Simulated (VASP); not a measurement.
**Mn3O: single point with PBE**

The system is Mn3O.

```
Mn O
1.0
    -2.21888    2.47544    2.21888
     2.21888   -2.47544    2.21888
     2.21888    2.47544   -2.21888
Mn O
3 1
Direct
  0.00000 0.50000 0.50000
  0.50000 0.00000 0.50000
  0.50000 0.50000 0.00000
  0.00000 0.00000 0.00000
```

The cell was generated, and may not be a known phase.

| Property | Result |
| --- | --- |
| Program | VASP 6.6.1 |
| Task | single point |
| Functional | PBE |
| Potentials or basis | VASP PAW PBE potentials, release 64 (Mn_pv, O) |
| Cutoff | 520 eV |
| k mesh | 14 × 14 × 14 |
| Occupations | gaussian, width 0.1 eV |
| Spin | collinear spin, ferrimagnetic start |
| Starting moments | [2.68, -2.62, 2.68, 0.0] μB |
| Dipole correction | no |
| Further INCAR settings | ALGO = Normal; EDIFF = 1e-07; NBANDS = 34 |

- Pressure: 0.4 GPa
- Net moment: 3.09 μB per cell
- Site moments: Mn +2.62, -2.33 (each value once); O +0.06 μB
- Valence electrons inside the program's atomic spheres: Mn 11.74, 11.87 (each value once); O 4.85

Stress tensor (GPa, compression positive):
```
0.56 0.00 0.00
0.00 0.03 0.00
0.00 0.00 0.56
```

Levels at points of the mesh, in eV from the Fermi level:
Spin up:
```tsv
k point	band 21	band 22	band 23	band 24	band 25	band 26	band 27	band 28
(0.00, 0.00, 0.00)	-1.11	-1.11	-0.90	-0.51	1.13	1.20	1.20	1.58
(0.50, 0.00, 0.00)	-1.95	-1.85	-1.76	-0.28	-0.18	0.46	1.02	1.24
(0.00, 0.50, 0.00)	-1.07	-1.00	-0.94	-0.94	-0.60	-0.18	0.26	0.85
(0.50, 0.50, 0.50)	-1.45	-1.31	-0.78	0.09	1.11	1.20	1.20	1.56
```
Spin down:
```
           k point  band 17  band 18  band 19  band 20  band 21  band 22  band 23  band 24  band 25  band 26
(0.00, 0.00, 0.00)    -3.73    -3.73    -2.97    -0.45     0.60     0.60     1.28     1.36     1.55     1.61
(0.50, 0.00, 0.00)    -2.17    -2.00    -1.78    -0.77    -0.37     0.09     0.39     0.84     1.01     1.48
(0.00, 0.50, 0.00)    -2.12    -2.11    -1.96    -0.89    -0.78    -0.76    -0.28     0.11     1.21     1.34
(0.50, 0.50, 0.50)    -2.64    -2.64    -1.91    -0.85     0.66     0.66     1.40     1.43     1.47     1.77
```

Run time: 3.7 min on 4 MPI ranks on Intel(R) Xeon(R) Platinum 8375C CPU @ 2.90GHz (Ice Lake) (shared host), peak memory 0.6 GiB a rank.

With open d or f shells a metallic result of PBE can be an artefact of self-interaction; +U or a hybrid may open a gap.
